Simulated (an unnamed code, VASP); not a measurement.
# CaO: VASP beside the unnamed code

The input POSCAR:

```
CaO
1.0
    0.0501878095      2.3997869208      2.3997869208
    2.3997869208      0.0501878095      2.3997869208
    2.3997869208      2.3997869208      0.0501878095
Ca O
1 1
Direct
    0.0000000000      0.0000000000      0.0000000000
    0.5000000000      0.5000000000      0.5000000000
```

The input INCAR.step1:

```
SYSTEM = CaO
  PREC = Accurate
  ENCUT = 520
  EDIFF = 1E-5
  ISMEAR = 0
  SIGMA = 0.01
  LREAL = .False.
  LASPH = .True.
  NELM = 60
  ALGO = Normal
  ISIF = 2
  LWAVE = .True.
  NBANDS = 15
  GGA = PE
```

INCAR.step2

```
SYSTEM = CaO
  PREC = Accurate
  ENCUT = 520
  EDIFF = 1E-6
  ISMEAR = 0
  SIGMA = 0.01
  LREAL = .False.
  LASPH = .True.
  NELM = 60
  ALGO = Normal
  ISIF = 2
  LWAVE = .False.
  LCHARG = .True.
  GGA = PE
  LHFCALC = .True.
  HFSCREEN = 0.2079
  PRECFOCK = Normal
  LELF = .True.
  LVHAR = .True.
  NBANDS = 15
  ISTART = 1
```

File KPOINTS:

```
regular mesh
0
Gamma
  6 6 6
  0 0 0
```

Input for the unnamed code:

```yaml
crystal:
  lattice:
    - [0.0501878095, 2.3997869208, 2.3997869208]
    - [2.3997869208, 0.0501878095, 2.3997869208]
    - [2.3997869208, 2.3997869208, 0.0501878095]
  atoms:
    - { symbol: Ca, position: [0.0, 0.0, 0.0] }
    - { symbol: O, position: [0.5, 0.5, 0.5] }
kpoints:
  mp_grid: { grid: [6, 6, 6] }
  band_path:
    path:
      - [0.0, 0.0, 0.0]
      - [0.5, 0.0, 0.5]
      - [0.625, 0.25, 0.625]
      - [0.375, 0.375, 0.75]
      - [0.5, 0.5, 0.5]
      - [0.5, 0.25, 0.75]
      - [0.0, 0.5, 0.5]
    npoints: 1
hamiltonian:
  xc: hse06
scf:
  occupations: { method: fixed }
  n_extra_bands: 4
output:
  forces: true
  stress: true
  eigenvalues: true
```

Change from the starting cell: epitaxial_111 strain -2.0%.

Alike in both runs: task single point; functional HSE06; k mesh 6 × 6 × 6; no spin polarisation.

```csv
,VASP,unnamed code
version,VASP 6.6.1,unnamed code
potentials or method,"VASP PAW PBE potentials, release 64 (Ca_sv, O)","plane waves, PAW"
plane-wave cutoff (eV),520,420
occupations,"gaussian, width 0.01 eV",fixed
valence electrons in the cell,16,16
```

```csv
,VASP,unnamed code,unnamed code less VASP
gap on the k mesh at the Fermi level (eV),5.24,5.26,+0.019
pressure (GPa),4.6,3.7,-0.84
"traceless stress, the component that is largest in VASP (GPa)",-1.80,-1.82,-0.015
```

The unnamed code's warnings: stress exchange threshold loose, stress scf threshold loose.

Time and hardware:

|  | VASP | unnamed code |
| --- | --- | --- |
| wall time | not given | 29 s |
| run on | 1 core | 2 threads |
| processor | AMD EPYC 7R13 | AMD EPYC 7R13 (Zen 3) |
| GPUs | none | 1 NVIDIA H100 GPU |
| launch command | `mpirun -np 1 vasp_std > vasp.out` | not recorded |

Each run was timed once on a shared host, so it is rough. A time includes anything else that the run computed. The unnamed code was a development build.
